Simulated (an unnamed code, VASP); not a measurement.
**One calculation of AlN, two programs**

INCAR

```
SYSTEM = AlN
ALGO = Normal ; EDIFF = 1E-6
ENCUT = 600 ; GGA = PE
GGA_COMPAT = .False. ; ISIF = 2
ISMEAR = 0 ; LASPH = .True.
LCHARG = .False. ; LREAL = .False.
LWAVE = .False. ; NBANDS = 11
NELM = 120 ; PREC = Accurate
SIGMA = 0.05
```

KPOINTS

```
k-points
0
Gamma
  14 14 14
  0 0 0
```

File POSCAR:

```
AlN
1.0
    0.0000000000      1.9845714768      1.9845714768
    1.9845714768      0.0000000000      1.9845714768
    1.9845714768      1.9845714768      0.0000000000
Al N
1 1
Direct
    0.0000000000      0.0000000000      0.0000000000
    0.5000000000      0.5000000000      0.5000000000
```

Input for the unnamed code:

```yaml
crystal:
  lattice:
    - [0.0, 1.9845714768, 1.9845714768]
    - [1.9845714768, 0.0, 1.9845714768]
    - [1.9845714768, 1.9845714768, 0.0]
  atoms:
    - { symbol: Al, position: [0.0, 0.0, 0.0] }
    - { symbol: "N", position: [0.5, 0.5, 0.5] }
basis:
  ecutwfc: 420
  ecutrho_ratio: 4
kpoints:
  mp_grid: { grid: [14, 14, 14] }
hamiltonian:
  xc: pbe
scf:
  occupations: { method: gaussian, width: 0.05 }
output:
  forces: true
  stress: true
  eigenvalues: true
```

Alike in both runs: task single point; functional PBE; k mesh 14 × 14 × 14; occupations gaussian, width 0.05 eV; no spin polarisation.

|  | VASP | unnamed code |
| --- | --- | --- |
| version | VASP 6.6.1 | unnamed code |
| potentials or method | VASP PAW PBE potentials, release 64 (Al, N) | scalar-relativistic, plane waves, PAW |
| plane-wave cutoff (eV) | 600 | 420 |
| valence electrons in the cell | 8 | 8 |

The unnamed code gave:

- gap on the k mesh at the Fermi level (eV): 5.18
- least direct gap on the mesh (eV): 6.49
- pressure (GPa): 22.2

Task: Which values does VASP return?

Result: gap on the k mesh at the Fermi level (eV): 5.15; least direct gap on the mesh (eV): 6.50; pressure (GPa): 21.7.

Cost of the runs:

|  | unnamed code | VASP |
| --- | --- | --- |
| wall time | 0.31 s | not given |
| run on | 8 threads | 1 core |
| processor | Arm Neoverse V1 | Intel Xeon 8259CL |
| launch command | `dft run input.yaml --threads 8 --pin off --max-ram 15360MiB --backend cpu --events-out ev --progress --plain --runs-dir out` | `mpirun -np 1 vasp_std > vasp.out` |

Each time is that of a single run on a host shared with other jobs, which can slow it. A time includes anything else that the run computed. The unnamed code was a development build.
